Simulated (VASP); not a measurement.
# Ti2P in VASP: further runs

Runs on Ti2P. Level: LDA. Tasks: single point.

Program: VASP 6.6.1. These are calculated values, not measurements. Logs are shortened: lines on timing, memory, paths and dates and some standing lists are left out, and cuts for length are marked.

### Step 1. The cell of the first run

The cell holds a slab with vacuum, 3 atoms: a = 3.313 Å, b = 3.313 Å, c = 18.629 Å, α = 90.00°, β = 90.00°, γ = 120.00°.

### Step 2. Single point, LDA

INCAR

```
SYSTEM = Ti2P
PREC     = Accurate       ! precision mode
ENCUT    = 400            ! plane-wave cutoff, eV
EDIFF    = 1E-6           ! SCF threshold, eV
ISMEAR   = -1             ! smearing method
SIGMA    = 0.05           ! smearing width, eV
LREAL    = .False.        ! projectors in reciprocal space
LASPH    = .True.         ! aspherical terms in the spheres
NELM     = 120            ! most SCF steps
ALGO     = Normal         ! electronic algorithm
ISIF     = 2              ! what is computed and relaxed
LWAVE    = .False.        ! write WAVECAR
LCHARG   = .True.         ! write CHGCAR
LDIPOL   = .True.       
IDIPOL   = 3            
DIPOL    = 0.5 0.5 0.500
GGA      = CA             ! functional
LELF     = .True.         ! ELF
LVHAR    = .True.       
LVACPOTAV= .True.       
NBANDS   = 22             ! bands
EFIELD   = -0.3         
GGA_COMPAT= .False.      
NELMDL   = -8
```

KPOINTS

```
regular mesh
0
Gamma
  12 12 1
  0 0 0
```

POSCAR

```
Ti2P
1.0
    3.3133109439      0.0000000000      0.0000000000
   -1.6566554719      2.8694114480      0.0000000000
    0.0000000000      0.0000000000     18.6286000000
P Ti
1 2
Direct
    0.0000000000      0.0000000000      0.5000000000
    0.3333333333      0.6666666667      0.5705526973
    0.6666666667      0.3333333333      0.4294473027
```

Potentials or basis: VASP PAW LDA potentials, release 64 (P, Ti_sv).

Run with:

```bash
> cat potpaw_LDA.64/P/POTCAR potpaw_LDA.64/Ti_sv/POTCAR > POTCAR
> mpirun -np 1 vasp_std > vasp.out
```

OUTCAR:

```text
SYSTEM = Ti2P
   PREC = Accurate
   ENCUT = 400
   EDIFF = 1E-6
   ISMEAR = -1
   LREAL = .False.
   LASPH = .True.
   NELM = 120
   ISIF = 2
   GGA = CA
   NELMDL = -8

 ion  position               nearest neighbor table
   1  0.000  0.000  0.500-   2 2.32   3 2.32   2 2.32   3 2.32   3 2.32   2 2.32
   2  0.333  0.667  0.571-   1 2.32   1 2.32   1 2.32
   3  0.667  0.333  0.429-   1 2.32   1 2.32   1 2.32

  LATTYP: Found a hexagonal cell.
 ALAT       =     3.3133109439
 C/A-ratio  =     5.6223518756

  Lattice vectors:

 A1 = (   3.3133109439,   0.0000000000,   0.0000000000)
 A2 = (  -1.6566554719,   2.8694114480,   0.0000000000)
 A3 = (   0.0000000000,   0.0000000000,  18.6286000000)

Analysis of symmetry for initial positions (statically):
=====================================================================
 Subroutine PRICEL returns:
 Original cell was already a primitive cell.

 Routine SETGRP: Setting up the symmetry group for a
 hexagonal supercell.

 Subroutine GETGRP returns: Found 12 space group operations
 (whereof 12 operations were pure point group operations)
 out of a pool of 24 trial point group operations.

The static configuration has the point symmetry D_3d.

Analysis of symmetry for dynamics (positions and initial velocities):
=====================================================================
 An external electric field (EFIELD) may reduce the allowed symmetry operations
 Subroutine PRICEL returns:
 Original cell was already a primitive cell.

 Routine SETGRP: Setting up the symmetry group for a
 hexagonal supercell.

 Subroutine GETGRP returns: Found  6 space group operations
 (whereof  6 operations were pure point group operations)
 out of a pool of 24 trial point group operations.

The dynamic configuration has the point symmetry C_3v.

 Subroutine INISYM returns: Found  6 space group operations
 (whereof  6 operations are pure point group operations),
 and found     1 'primitive' translations

----------------------------------------------------------------------------------------

                                     Primitive cell

  volume of cell :     177.1068

  direct lattice vectors                    reciprocal lattice vectors
     3.313310944  0.000000000  0.000000000     0.301812905  0.174251762  0.000000000
    -1.656655472  2.869411448  0.000000000     0.000000000  0.348503524  0.000000000
     0.000000000  0.000000000 18.628600000     0.000000000  0.000000000  0.053680899

  length of vectors
     3.313310944  3.313310944 18.628600000     0.348503523  0.348503524  0.053680899

  position of ions in fractional coordinates (direct lattice)
     0.000000000  0.000000000  0.500000000
     0.333333333  0.666666667  0.570552697
     0.666666667  0.333333333  0.429447303

  ion indices of the primitive-cell ions
   primitive index   ion index
                 1           1
                 2           2
                 3           3

----------------------------------------------------------------------------------------

 KPOINTS: regular mesh

Automatic generation of k-mesh.
 Grid dimensions read from file:
 generate k-points for:   12   12    1

 Generating k-lattice:

  Cartesian coordinates                     Fractional coordinates (reciprocal lattice)
     0.025151075  0.014520980  0.000000000     0.083333333  0.000000000  0.000000000
     0.000000000  0.029041960  0.000000000     0.000000000  0.083333333  0.000000000
     0.000000000  0.000000000  0.053680899     0.000000000  0.000000000  1.000000000

  Length of vectors
     0.029041960  0.029041960  0.053680899

  Shift w.r.t. Gamma in fractional coordinates (k-lattice)
     0.000000000  0.000000000  0.000000000

 Subroutine IBZKPT returns following result:
 ===========================================

 Found     19 irreducible k-points:

 Following reciprocal coordinates:
            Coordinates               Weight
  0.000000  0.000000  0.000000      1.000000
  0.083333 -0.000000  0.000000      6.000000
  0.166667 -0.000000  0.000000      6.000000
  0.250000 -0.000000  0.000000      6.000000
  0.333333 -0.000000  0.000000      6.000000
  0.416667 -0.000000  0.000000      6.000000
[... 11 lines left out ...]
  0.333333  0.250000  0.000000     12.000000
  0.333333  0.333333  0.000000      2.000000
   k-points           NKPTS =     19   k-points in BZ     NKDIM =     19   number of bands    NBANDS=     22
   number of dos      NEDOS =    301   number of ions     NIONS =      3
   total plane-waves  NPLWV =  72576
   dimension x,y,z NGX =    24 NGY =   24 NGZ =  126
   dimension x,y,z NGXF=    48 NGYF=   48 NGZF=  252
   ions per type =               1   2
   NGX,Y,Z   is equivalent  to a cutoff of  12.04, 12.04, 11.24 a.u.
   NGXF,Y,Z  is equivalent  to a cutoff of  24.08, 24.08, 22.49 a.u.
 SYSTEM =  Ti2P
   PREC   = accura    normal or accurate (medium, high low for compatibility)
   ISTART =      0    job   : 0-new  1-cont  2-samecut
   ICHARG =      2    charge: 1-file 2-atom 10-const
   ISPIN  =      1    spin polarized calculation?
   LNONCOLLINEAR =      F non collinear calculations
   LSORBIT =      F    spin-orbit coupling
   LASPH  =      T    aspherical Exc in radial PAW
   ENCUT  =  400.0 eV  29.40 Ry    5.42 a.u.   5.40  5.40 30.38*2*pi/ulx,y,z
   NELM   =    120;   NELMIN=  2; NELMDL= -8     # of ELM steps
   EDIFF  = 0.1E-05   stopping-criterion for ELM
   LREAL  =      F    real-space projection
   EDIFFG = 0.1E-04   stopping-criterion for IOM
   NSW    =      0    number of steps for IOM
   IBRION =     -1    ionic relax: 0-MD 1-quasi-New 2-CG
   NFREE  =      0    steps in history (QN), initial steepest desc. (CG)
   ISIF   =      2    stress and relaxation
   ISYM   =      2    0-nonsym 1-usesym 2-fastsym
   POTIM  = 0.5000    time-step for ionic-motion
   TEBEG  =    0.0;   TEEND  =   0.0 temperature during run
   PSTRESS=    0.0 pullay stress
   NELECT =      29.0000    total number of electrons
   NUPDOWN=      -1.0000    fix difference up-down
   EMIN   =  10.00;   EMAX   =-10.00  energy-range for DOS
   EFERMI =   0.00;   METHOD = LEGACY
   ISMEAR =    -1;   SIGMA  =   0.05  broadening in eV -4-tet -1-fermi 0-gaus
   EFERMI_NEDOS =   21; number of points for ismear=-14 and -15
   IALGO  =     38    algorithm
   IMIX   =      4    mixing-type and parameters
     AMIX     =   0.40;   BMIX     =  1.00
     AMIX_MAG =   1.60;   BMIX_MAG =  1.00
  volume/ion in A,a.u.               =      59.04       398.39
  Fermi-wavevector in a.u.,A,eV,Ry     =   0.895631  1.692497 10.913978  0.802155
  Thomas-Fermi vector in A             =   2.017987
   LORBIT       =      0    0 simple, 1 ext, 2 COOP (PROOUT), +10 PAW based schemes
   GGA     = CA    functional components
   LHFCALC =     F    Hartree Fock is set to
   AEXX    =    0.0000 exact exchange contribution
   IVDW    =     0    specifies the selected vdW correction
   LEPSILON=     F    determine dielectric tensor
   LRPA    =     F    only Hartree local field effects (RPA)
 non-spin polarized calculation
  energy-cutoff  :      400.00
  volume of cell :      177.11
 maximum number of plane-waves:      3313
 NGX is ok and might be reduce to    24
   NGX = 11   NGY = 11   NGZ = 61

 dipolmoment           0.000000      0.000000      0.025473 electrons x Angstroem

 number of electron      29.0000009 magnetization

 dipolmoment           0.000000      0.000000     -0.113956 electrons x Angstroem

 Free energy of the ion-electron system (eV)
  ---------------------------------------------------
  ext. energy  EPLUGINS =         0.00000000
  ---------------------------------------------------
  free energy    TOTEN  =       -23.07993003 eV

  energy without entropy =      -23.02891005  energy(sigma->0) =      -23.05442004

 E-fermi :  -0.5759     XC(G=0):  -4.2370

 val. band max:       -0.5982374615   @ k =   0.2500   0.1667   0.0000
 cond. band min:      -0.5583737447   @ k =   0.4167   0.1667   0.0000
 fundamental gap:      0.0398637168
 Fermi energy:        -0.5758786178

 k-point     1 :       0.0000    0.0000    0.0000
  band No.  band energies     occupation
      1     -56.8817      2.00000
      2     -56.8606      2.00000
      3     -33.8004      2.00000
      4     -33.6360      2.00000
      5     -33.4191      2.00000
      6     -33.4191      2.00000
[... 14 lines left out ...]
     21       1.0544      0.00000
     22       2.4393      0.00000

 k-point     2 :       0.0833   -0.0000    0.0000
  band No.  band energies     occupation
      1     -56.8799      2.00000
      2     -56.8594      2.00000
      3     -33.7965      2.00000
      4     -33.6370      2.00000
      5     -33.4306      2.00000
      6     -33.4228      2.00000
[... 14 lines left out ...]
     21       1.0944      0.00000
     22       2.5407      0.00000

 k-point     3 :       0.1667   -0.0000    0.0000
  band No.  band energies     occupation
      1     -56.8755      2.00000
      2     -56.8568      2.00000
      3     -33.7858      2.00000
      4     -33.6405      2.00000
      5     -33.4622      2.00000
      6     -33.4404      2.00000
[... 14 lines left out ...]
     21       1.2655      0.00000
     22       2.8023      0.00000

 k-point     4 :       0.2500   -0.0000    0.0000
  band No.  band energies     occupation
      1     -56.8692      2.00000
      2     -56.8535      2.00000
      3     -33.7700      2.00000
      4     -33.6478      2.00000
      5     -33.5048      2.00000
      6     -33.4804      2.00000
[... 14 lines left out ...]
     21       1.5661      0.00000
     22       3.0868      0.00000

 k-point     5 :       0.3333   -0.0000    0.0000
  band No.  band energies     occupation
      1     -56.8626      2.00000
      2     -56.8507      2.00000
      3     -33.7521      2.00000
      4     -33.6609      2.00000
      5     -33.5449      2.00000
      6     -33.5188      2.00000
[... 14 lines left out ...]
     21       1.8322      0.00000
     22       3.2003      0.00000

 k-point     6 :       0.4167   -0.0000    0.0000
  band No.  band energies     occupation
      1     -56.8572      2.00000
      2     -56.8490      2.00000
      3     -33.7347      2.00000
      4     -33.6788      2.00000
      5     -33.5708      2.00000
      6     -33.5457      2.00000
[... 14 lines left out ...]
     21       1.8884      0.00000
     22       3.5676      0.00000

 k-point     7 :       0.5000   -0.0000    0.0000
  band No.  band energies     occupation
      1     -56.8551      2.00000
      2     -56.8487      2.00000
      3     -33.7249      2.00000
      4     -33.6901      2.00000
      5     -33.5792      2.00000
      6     -33.5553      2.00000
[... 199 lines left out ...]
      6     -33.5387      2.00000
[... 14 lines left out ...]
     21       2.4007      0.00000
     22       3.0386      0.00000

 k-point    16 :       0.4167    0.1667    0.0000
  band No.  band energies     occupation
      1     -56.8531      2.00000
      2     -56.8485      2.00000
      3     -33.7167      2.00000
      4     -33.6876      2.00000
      5     -33.5765      2.00000
      6     -33.5429      2.00000
[... 14 lines left out ...]
     21       2.5987      0.00000
     22       2.9030      0.00000

 k-point    17 :       0.2500    0.2500    0.0000
  band No.  band energies     occupation
      1     -56.8552      2.00000
      2     -56.8486      2.00000
      3     -33.7275      2.00000
      4     -33.6739      2.00000
      5     -33.5627      2.00000
      6     -33.5342      2.00000
[... 14 lines left out ...]
     21       2.6128      0.00000
     22       2.7804      0.00000

 k-point    18 :       0.3333    0.2500    0.0000
  band No.  band energies     occupation
      1     -56.8518      2.00000
      2     -56.8484      2.00000
      3     -33.7116      2.00000
      4     -33.6857      2.00000
      5     -33.5729      2.00000
      6     -33.5304      2.00000
[... 14 lines left out ...]
     21       2.7284      0.00000
     22       2.9175      0.00000

 k-point    19 :       0.3333    0.3333    0.0000
  band No.  band energies     occupation
      1     -56.8497      2.00000
      2     -56.8494      2.00000
      3     -33.7005      2.00000
      4     -33.6932      2.00000
      5     -33.5737      2.00000
      6     -33.5118      2.00000
[... 14 lines left out ...]
     21       2.7517      0.00000
     22       3.6536      0.00000

------------------------ aborting loop because EDIFF is reached ----------------------------------------

  FORCE on cell =-STRESS in cart. coord.  units (eV):
  Direction    XX          YY          ZZ          XY          YZ          ZX
  --------------------------------------------------------------------------------------
  -------------------------------------------------------------------------------------
  Total       -0.0178601     -0.0178601     -0.0719722     -0.0000000      0.0000000      0.0000000
  in kB       -0.1615697     -0.1615697     -0.6510889     -0.0000000      0.0000000      0.0000000
  external PRESSURE =      -0.3247428 kB  Pullay stress =       0.0000000 kB

 VOLUME and BASIS-vectors are now :
 -----------------------------------------------------------------------------
  energy-cutoff  :      400.00
  volume of cell :      177.11
      direct lattice vectors                 reciprocal lattice vectors
     3.313310944  0.000000000  0.000000000     0.301812905  0.174251762  0.000000000
    -1.656655472  2.869411448  0.000000000     0.000000000  0.348503524  0.000000000
     0.000000000  0.000000000 18.628600000     0.000000000  0.000000000  0.053680899

 POSITION                                       TOTAL-FORCE (eV/Angst)
 -----------------------------------------------------------------------------------
      0.00000      0.00000      9.31430        -0.000000      0.000000      0.026840
     -0.00000      1.91294     10.62860         0.000000     -0.000000      0.029203
      1.65666      0.95647      8.00000         0.000000      0.000000     -0.056043
 -----------------------------------------------------------------------------------
    total drift:                                0.000000     -0.000000     -0.000175

  FREE ENERGIE OF THE ION-ELECTRON SYSTEM (eV)
  ---------------------------------------------------
  free  energy   TOTEN  =       -23.0799300274 eV

  energy  without entropy=      -23.0289100511  energy(sigma->0) =      -23.05442004
```

Run time: 2.5 min. Hardware: 1 thread of Intel Xeon (Emerald Rapids), shared host; peak memory 0.22 GiB.

What came out:

```
Free energy            : -23.0799 eV
Largest force          : 0.056 eV/Å
Band gap on the k mesh : zero (an odd number of electrons rules out a gap without spin polarisation)
```

Forces in eV/Å, atoms in the order of the input:
```
P    0.000  0.000  0.027
Ti   0.000  0.000  0.029
Ti   0.000  0.000 -0.056
```

### Step 3. Single point, LDA

INCAR

```
ALGO = Normal
DIPOL = 0.5 0.5 0.500
EDIFF = 1E-6
ENCUT = 400
GGA_COMPAT = False
IDIPOL = 3
ISIF = 2
ISMEAR = -1
LASPH = True
LCHARG = True
LDIPOL = True
LELF = True
LREAL = False
LVACPOTAV = True
LVHAR = True
LWAVE = False
NBANDS = 22
NELM = 120
NELMDL = -8
PREC = Accurate
SIGMA = 0.05
```

KPOINTS

```
k-points
0
Gamma
  12 12 1
```

POSCAR is that of step 2.

Potentials or basis: VASP PAW LDA potentials, release 64 (P, Ti_sv).

Run with:

```bash
> cat potpaw_LDA.64/P/POTCAR potpaw_LDA.64/Ti_sv/POTCAR > POTCAR
> mpirun -np 1 vasp_std > vasp.out
```

It took 2.4 min on 1 thread of Intel Xeon (Emerald Rapids), shared host; peak memory 0.22 GiB.

The run converged. Its results:

```
Free energy            : -23.0629 eV
Largest force          : 0.041 eV/Å
Band gap on the k mesh : zero (an odd number of electrons rules out a gap without spin polarisation)
```

Forces in eV/Å, atoms in the order of the input:
```
P    0.000  0.000  0.000
Ti   0.000  0.000  0.041
Ti   0.000  0.000 -0.041
```

Levels at points of the mesh, in eV from the Fermi level:
| k point | band 13 | band 14 | band 15 | band 16 | band 17 | band 18 |
| --- | --- | --- | --- | --- | --- | --- |
| (0.00, 0.00, 0.00) | -1.20 | -0.17 | -0.06 | 0.05 | 0.05 | 0.50 |
| (0.50, 0.00, 0.00) | -1.93 | 0.21 | 0.28 | 1.21 | 1.48 | 1.54 |

### Step 4. Single point, LDA

This run uses another cell than the first one.

INCAR

```
ALGO     = Normal         # electronic algorithm
DIPOL    = 0.5 0.5 0.364
EDIFF    = 1E-6           # SCF threshold, eV
ENCUT    = 400            # plane-wave cutoff, eV
GGA      = CA             # functional
GGA_COMPAT= False        
IDIPOL   = 3            
ISIF     = 2              # what is computed and relaxed
ISMEAR   = -1             # smearing method
LASPH    = True           # aspherical terms in the spheres
LCHARG   = False          # write CHGCAR
LDIPOL   = True         
LREAL    = False          # projectors in reciprocal space
LWAVE    = False          # write WAVECAR
NBANDS   = 22             # bands
NELM     = 120            # most SCF steps
NELMDL   = -8           
PREC     = Accurate       # precision mode
SIGMA    = 0.05           # smearing width, eV
```

KPOINTS is that of step 3.

POSCAR

```
Ti2P
1.0
    3.3133109439      0.0000000000      0.0000000000
   -1.6566554719      2.8694114480      0.0000000000
    0.0000000000      0.0000000000     30.2079999984
P Ti
1 2
Direct
    0.0000000000      0.0000000000      0.3641419492
    0.3333333333      0.6666666667      0.4076502244
    0.6666666667      0.3333333333      0.3206336740
```

Run with:

```bash
> cat potpaw_LDA.64/P/POTCAR potpaw_LDA.64/Ti_sv/POTCAR > POTCAR
> mpirun -np 1 vasp_std > vasp.out
```

Run time: 3 min. Hardware: 1 thread of Intel Xeon 8481C, shared host; peak memory 0.29 GiB.

Results (log left out):

- Free energy: -23.0635 eV
- Largest force: 0.040 eV/Å
- Band gap on the k mesh: zero (an odd number of electrons rules out a gap without spin polarisation)

Forces on the atoms (eV/Å):
```
P    0.000  0.000  0.000
Ti   0.000  0.000  0.040
Ti   0.000  0.000 -0.040
```

Levels at points of the mesh, in eV from the Fermi level:
```csv
k point,band 13,band 14,band 15,band 16,band 17,band 18
"(0.00, 0.00, 0.00)",-1.20,-0.17,-0.06,0.05,0.05,0.50
"(0.50, 0.00, 0.00)",-1.93,0.21,0.28,1.21,1.48,1.54
```

### Step 5. Overview

| cell | electric field (eV/Å) | gap on the mesh (eV) | largest force (eV/Å) |
| --- | --- | --- | --- |
| a = 3.313, b = 3.313, c = 18.629 Å, angles 90.0, 90.0, 120.0°, 3 atoms | -0.3 eV/Å | none | 0.06 |
| a = 3.313, b = 3.313, c = 18.629 Å, angles 90.0, 90.0, 120.0°, 3 atoms | - | none | 0.04 |
| a = 3.313, b = 3.313, c = 30.208 Å, angles 90.0, 90.0, 120.0°, 3 atoms | - | none | 0.04 |

Alike in all rows: task single point; level LDA; potentials or basis VASP PAW LDA potentials, release 64 (P, Ti_sv); no spin polarisation; k mesh 12 × 12 × 1; cutoff (eV) 400; smearing fermi-dirac 0.05 eV.

Total energies depend on the potentials used, so only differences within one code and one set of settings carry meaning.

The gap in the log of VASP goes by the Fermi energy; the results here count the filled bands.